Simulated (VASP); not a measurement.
Ga2GeTeSe:

```
Ga Ge Te Se
1.0
     2.93930   -4.07763    0.00000
     2.93930    4.07763    0.00000
     0.00000    0.00000    5.34225
Ga Ge Te Se
2 1 1 1
Direct
  0.23662 0.76338 0.50000
  0.76338 0.23662 0.50000
  0.00000 0.00000 0.00000
  0.00000 0.00000 0.50000
  0.50000 0.50000 0.50000
```

The cell was generated, and may not be a known phase.

```yaml
Program: VASP 6.6.1
Task: relaxation of cell and atoms
Functional: PBE
Potentials_or_basis: VASP PAW PBE potentials, release 64 (Ga_d, Ge_d, Te, Se)
Cutoff: 600 eV
k_mesh: 4 × 4 × 4
Occupations: gaussian, width 0.1 eV
Spin: no spin polarisation
```

At the start: pressure 41.8 GPa; volume 25.61 Å³/atom.

Task: Where does the relaxation end?

Result: Over 21 steps the energy falls by 2261.0 meV/atom and the volume is 36.25 Å³/atom (+41.6 %); space group Cmmm (No. 65, to 0.1 Å) before and after.

Step by step:
```tsv
step	energy change (eV)	largest force (eV/Å)	pressure (GPa)	volume (Å³)
1	0.0000	14.4782	41.77	128.06
2	-9.2937	0.5701	-5.02	265.60
3	-10.3113	2.4399	1.95	186.67
4	-10.5825	1.4079	0.06	207.19
5	-10.5908	1.0156	-0.39	215.83
6	-10.5797	0.8566	-0.64	219.74
7	-10.7093	0.5291	-1.30	215.15
8	-10.7509	0.3177	-1.52	211.09
9	-10.8341	0.4356	-0.62	200.84
10	-10.8560	0.5352	0.22	193.18
11	-10.9588	0.7118	0.42	188.30
12	-11.0596	1.0480	1.34	177.38
13	-11.1463	0.8028	1.01	177.66
14	-11.2800	0.2503	0.59	178.39
15	-11.2956	0.0973	0.48	178.63
16	-11.2971	0.0256	0.36	178.74
17	-11.2972	0.0413	0.38	178.72
18	-11.3044	0.0231	0.06	180.75
19	-11.3044	0.0230	0.01	180.85
20	-11.3044	0.0216	0.08	180.81
21	-11.3049	0.0076	-0.01	181.27
```

Final structure:
```
Ga Ge Te Se
1.0
     2.79846   -5.84661    0.00000
     2.79846    5.84661    0.00000
     0.00000    0.00000    5.53965
Ga Ge Te Se
2 1 1 1
Cartesian
  2.7985 2.7298 2.7698
  2.7985 -2.7298 2.7698
  0.0000 0.0000 0.0000
  0.0000 0.0000 2.7698
  2.7985 0.0000 2.7698
```

Caveat: the volume moved by over 15 % at a fixed basis, so the end points are rough.

Run time: the PBE cell relaxation behind this (5 atoms in its input) took 16 min on one MPI rank of Intel Xeon 6975P-C (Granite Rapids). Command: `mpirun -np 1 vasp_std > vasp.out`. The host was shared with other jobs, which can slow a run.
